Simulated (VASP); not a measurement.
Input of a VASP 6.6.1 run:

The input INCAR:

```
SYSTEM = WSe2
PREC = Accurate
ENCUT = 400
EDIFF = 1E-6
ISMEAR = 0
SIGMA = 0.04
LREAL = .False.
LASPH = .True.
NELM = 120
ALGO = Normal
ISIF = 2
LWAVE = .False.
LCHARG = .False.
LDIPOL = .True.
IDIPOL = 3
DIPOL = 0.5 0.5 0.648
GGA = PS
IVDW = 12
NBANDS = 20
GGA_COMPAT = .False.
NELMDL = -8
```

Contents of KPOINTS:

```
regular mesh
0
Gamma
  12 12 1
  0 0 0
```

The input POSCAR:

```
WSe2
1.0
    3.1257825883      0.0000000000      0.0000000000
   -1.5628912942      2.7070071282      0.0000000000
    0.0000000000      0.0000000000     25.1902564754
Se W
2 1
Direct
    0.6666666667      0.3333333333      0.5785228117
    0.6666666667      0.3333333333      0.7165957133
    0.0000000000      1.0000000000      0.6481796727
```

Potentials or basis: VASP PAW PBE potentials, release 64 (Se, W_sv).

Launch:

```console
$ cat potpaw_PBE.64/Se/POTCAR potpaw_PBE.64/W_sv/POTCAR > POTCAR
$ mpirun -np 1 vasp_std > vasp.out
```

Question: Estimate the band gap on the k mesh.

Answer: 1.39 eV, indirect (least direct gap 2.05 eV).

Question: Estimate the largest force.

Answer: 0.487 eV/Å.

Question: Predict the dispersion energy per atom.

Answer: -0.312 eV.

Forces in eV/Å, atoms in the order of the input:
```
Se   0.000  0.000  0.395
Se   0.000  0.000  0.092
W    0.000  0.000 -0.487
```

Caveat: the PAW data sets were made with another functional, which shifts forces and pressure a little; spin-orbit coupling is left out, which moves the levels of the heavy elements.

Time and hardware: the PBEsol+D3(BJ) single point behind this (3 atoms in its input) took 2.7 min of wall time on one MPI rank of Intel Xeon 8259CL. The host was shared, so the time is rough.
